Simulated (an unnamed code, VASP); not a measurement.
# C in VASP and in the unnamed code

```
CELL_PARAMETERS angstrom
2.57356 0.00000 0.00000
-1.28678 2.12933 0.00000
0.00000 0.00000 7.24581
ATOMIC_POSITIONS crystal
C 0.00000 0.00000 0.00250
C 0.00000 0.00000 0.50250
C 0.33333 0.66667 0.00250
C 0.66667 0.33333 0.50250
```

Change from the starting cell: mode 4 frozen in at -0.000 Å, normal strain along x +0.0467.

Alike in both runs: task single point; functional PBEsol; k mesh 18 × 18 × 6; occupations gaussian, width 0.15 eV; no spin polarisation.

|  | VASP | unnamed code |
| --- | --- | --- |
| version | VASP 6.6.1 | unnamed code |
| potentials or method | VASP PAW PBE potentials, release 64 (C) | scalar-relativistic, plane waves, PAW |
| plane-wave cutoff (eV) | 520 | 520 |
| valence electrons in the cell | 16 | 16 |

```tsv
	VASP	unnamed code	unnamed code less VASP
gap on the k mesh at the Fermi level (eV)	0.24	0.24	-0.001
least direct gap on the mesh (eV)	0.24	0.24	-0.001
pressure (GPa)	-15.0	-15.6	-0.60
traceless stress, the component that is largest in VASP (GPa)	-24.59	-24.86	-0.263
rms of the force components (eV/Å)	0.212	0.204	-0.0079
```

VASP's potentials were made for PBE, not for PBEsol, and the unnamed code warns of the same on its side. Atom by atom the forces differ by 0.008 eV/Å (rms over components).

Run times:

|  | VASP | unnamed code |
| --- | --- | --- |
| wall time | not given | 12 s |
| run on | 1 core | 2 threads |
| processor | AMD EPYC 9R45 (Zen 5) | Arm Neoverse N1 |
| launch command | `mpirun -np 1 vasp_std > vasp.out` | `dft run input.yaml --threads 2 --pin off --max-ram 4096MiB --backend cpu --events-out ev --progress --plain --runs-dir out` |

Each run was timed once on a host shared with other jobs, which can slow it. A run may also have computed things that aren't shown. The unnamed code was a development build.
